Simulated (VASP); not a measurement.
Set up this calculation in VASP 6.6.1, as the native input.

| Quantity | Value |
| --- | --- |
| Task | single point |
| Functional | PBE |
| Potentials or basis | VASP PAW PBE potentials, release 64 (In_d, Sb) |
| Cutoff | 520 eV |
| k mesh | 6 × 6 × 11 |
| Occupations | fermi-dirac, width 0.08 eV |
| Spin | no spin polarisation |
| Dipole correction | no |
| Further INCAR settings | ALGO = Normal; EDIFF = 1e-06; NBANDS = 26 |

The structure of InSb lies in POSCAR:

```
InSb
1.0
    5.3747974729      0.0000000000      0.0000000000
    0.0000000000      5.7309768836      0.0000000000
    0.0000000000      0.0000000000      3.0731761545
In Sb
2 2
Direct
    0.0000000000      0.0000000000      0.0000000000
    0.5000000000      0.5000000000      0.0000000000
    0.5000000000      0.0000000000      0.8350000000
    0.0000000000      0.5000000000      0.1650000000
```

One way to write it, as run:

INCAR

```
PREC = Accurate
ENCUT = 520
EDIFF = 1E-6
ISMEAR = -1
SIGMA = 0.08
LREAL = F
LASPH = T
NELM = 60
ALGO = Normal
ISIF = 2
LWAVE = F
LCHARG = F
GGA = PE
NBANDS = 26
```

KPOINTS

```
regular mesh
0
Gamma
  6 6 11
```

Potentials or basis: VASP PAW PBE potentials, release 64 (In_d, Sb).

The run is started by

```sh
$ cat potpaw_PBE.64/In_d/POTCAR potpaw_PBE.64/Sb/POTCAR > POTCAR
$ mpirun -np 1 vasp_std > vasp.out
```

It gave:

| Item | Value |
| --- | --- |
| Pressure | 16.7 GPa |
| Largest force | 0.732 eV/Å |
| Band gap on the k mesh | zero (bands 18 and 19 overlap by 3.30 eV) |

Caveat: the stress differs along the axes, from 8 to 28 GPa; spin-orbit coupling is left out, which moves the levels of the heavy elements.

Run time: 5.5 min on 1 thread of Oxide Virtual Turin-like Processor, with other jobs on the host, peak memory 0.31 GiB.
